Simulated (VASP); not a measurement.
Set up this calculation in VASP 6.6.1, as the native input.

```
Task                   : single point
Functional             : PBE
Dispersion             : D3(BJ)
Potentials or basis    : VASP PAW PBE potentials, release 64 (C, H)
Cutoff                 : 520 eV
k mesh                 : 4 × 4 × 1
Occupations            : gaussian, width 0.1 eV
Spin                   : no spin polarisation
Dipole correction      : yes
Further INCAR settings : ALGO = Normal; EDIFF = 1e-07; NBANDS = 13
```

The structure of C2H2 lies in POSCAR:

```
HC
1.0
    5.7729299510      0.0000000000      0.0000000000
   -2.8864649755      4.9995039918      0.0000000000
    0.0000000000      0.0000000000     27.0227234730
C H
2 2
Direct
   -0.1590256972     -0.3167667181      0.6035781718
   -0.0146822421     -0.0290396634      0.6023216563
   -0.2137999195     -0.4266998793      0.6390524753
    0.0432680050      0.0899481774      0.6368508963
```

The input as run:

INCAR

```
SYSTEM = HC
ALGO = Normal
DIPOL = 0.5 0.5 0.620
EDIFF = 1E-7
ENCUT = 520
GGA = PE
IDIPOL = 3
ISIF = 2
ISMEAR = 0
IVDW = 12
LASPH = .TRUE.
LCHARG = .FALSE.
LDIPOL = .TRUE.
LREAL = .FALSE.
LWAVE = .FALSE.
NBANDS = 13
NELM = 60
PREC = Accurate
SIGMA = 0.1
```

KPOINTS

```
k-points
0
G
  4 4 1
  0 0 0
```

Potentials or basis: VASP PAW PBE potentials, release 64 (C, H).

Run with:

```sh
$ cat potpaw_PBE.64/C/POTCAR potpaw_PBE.64/H/POTCAR > POTCAR
$ mpirun -np 1 vasp_std > vasp.out
```

It gave:

```json
{
 "Largest force": "11.093 eV/Å",
 "Gap between the frontier levels": "1.70 eV, indirect (least direct gap 1.77 eV)",
 "Dispersion energy per atom": "-0.014 eV"
}
```

Wall time 2.3 min on 1 thread of Intel(R) Xeon(R) 6975P-C (Granite Rapids) (shared host), peak memory 0.94 GiB.
